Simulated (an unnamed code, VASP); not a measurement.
One calculation of ScInSbP3, two programs

```
Sc In Sb P
1.0
     5.00012    0.00000    0.00000
     0.00000    5.00012    0.00000
     0.00000    0.00000    5.76142
Sc In Sb P
1 1 1 3
Direct
  0.00000 0.00000 0.00000
  0.50000 0.50000 0.50000
  0.00000 0.00000 0.50000
  0.00000 0.50000 0.00000
  0.50000 0.00000 0.00000
  0.50000 0.50000 0.00000
```

Alike in both runs: functional PBE; k mesh 8 × 8 × 8; occupations gaussian, width 0.1 eV; no spin polarisation.

The unnamed code relaxed the structure, and its values are those at the end. VASP's run is a single point on that final structure, the one shown.

|  | VASP | unnamed code |
| --- | --- | --- |
| version | VASP 6.6.1 | unnamed code |
| potentials or method | VASP PAW PBE potentials, release 64 (Sc_sv, In_d, Sb, P) | scalar-relativistic, plane waves, PAW |
| plane-wave cutoff (eV) | 520 | 420 |
| valence electrons in the cell | 44 | 54 |

VASP gave:

```
gap on the k mesh at the Fermi level (eV) : none
pressure (GPa)                            : 0.1
```

**Question.** What did the unnamed code give for the same quantities?

**Answer.** gap on the k mesh at the Fermi level (eV): none; pressure (GPa): 0.0.

A gap of «none» marks a metal or a gap that the smearing closes. With one functional, cell and mesh, what is left measures potentials, basis and numerics. VASP's potentials hold 44 valence electrons a cell and the unnamed code's 54, so a difference there can come from the potentials and not from the codes.

Neither program's run includes spin-orbit coupling.

Time and hardware:

- unnamed code: 256 s of wall time on 1 thread of an AMD EPYC 7571, started by `dft run input.yaml --threads 1 --pin off --max-ram 2560MiB --backend cpu --events-out ev --progress --plain --runs-dir out`.

Each time is that of a single run on a shared host, so it is rough. The unnamed code's time covers its whole relaxation, of 4 steps. The unnamed code was a development build.
